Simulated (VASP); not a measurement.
# MgS: single point with HSE06

The system is MgS.

```xyz
4
Lattice="4.0287 0.0000 0.0000 -2.0143 3.3591 0.0000 0.0000 0.0000 6.4542" Properties=species:S:1:pos:R:3 pbc="T T T"
Mg    2.0143    1.1218    3.2216
Mg    0.0000    2.2373    6.4487
S     0.0000    2.2022    2.4258
S     2.0143    1.1569    5.6529
```

This cell differs from its parent crystal: uniaxial y strain -3.7%.

```yaml
Program: VASP 6.6.1
Task: single point
Functional: HSE06
Potentials_or_basis: VASP PAW PBE potentials, release 64 (Mg, S)
Cutoff: 520 eV
k_mesh: 6 × 6 × 4
Occupations: gaussian, width 0.01 eV
Spin: no spin polarisation
Dipole_correction: no
Grid_for_exact_exchange_PRECFOCK: Normal
Further_INCAR_settings: ALGO = Normal; EDIFF = 1e-07; NBANDS = 16
Share_of_exact_exchange: 0.25
Screening_parameter: 0.2079 1/Å
```

```yaml
Pressure: 2.3 GPa
Band_gap_on_the_k_mesh: 4.71 eV
```

Forces on the atoms (eV/Å):
```
Mg   0.000 -0.002 -0.001
Mg   0.000  0.002 -0.001
S    0.000 -0.001  0.001
S    0.000  0.001  0.001
```

Stress tensor (GPa, compression positive):
```
1.96 0.00 0.00
0.00 3.31 0.00
0.00 0.00 1.54
```

Levels at points of the mesh, in eV from the valence-band top:
| k point | band 4 | band 5 | band 6 | band 7 | band 8 | band 9 | band 10 | band 11 | band 12 | band 13 |
| --- | --- | --- | --- | --- | --- | --- | --- | --- | --- | --- |
| (0.00, 0.00, 0.00) | -0.63 | -0.40 | -0.15 | -0.08 | 0.00 | 4.71 | 6.05 | 8.67 | 9.20 | 9.36 |
| (0.50, 0.00, 0.00) | -2.77 | -2.11 | -1.19 | -1.08 | -0.39 | 5.99 | 6.29 | 7.18 | 8.93 | 9.63 |
| (0.00, 0.50, 0.00) | -2.66 | -2.09 | -1.48 | -0.96 | -0.63 | 5.71 | 6.05 | 6.88 | 8.51 | 9.83 |
| (0.00, 0.00, 0.50) | -2.15 | -0.40 | -0.40 | -0.20 | -0.20 | 6.27 | 6.27 | 8.89 | 8.89 | 8.89 |
| (0.50, 0.00, 0.50) | -3.49 | -0.94 | -0.94 | -0.82 | -0.82 | 5.71 | 5.71 | 7.54 | 7.54 | 10.77 |
| (0.00, 0.50, 0.50) | -3.38 | -1.09 | -1.09 | -0.95 | -0.95 | 5.70 | 5.70 | 7.44 | 7.44 | 10.41 |

Run time: 64 min on 2 MPI ranks on Intel(R) Xeon(R) Platinum 8488C (Sapphire Rapids) (shared host), peak memory 0.37 GiB a rank.

Caveat: the cell differs from its parent crystal (uniaxial y strain -3.7%); the PAW data sets were made with another functional, which shifts forces and pressure a little.
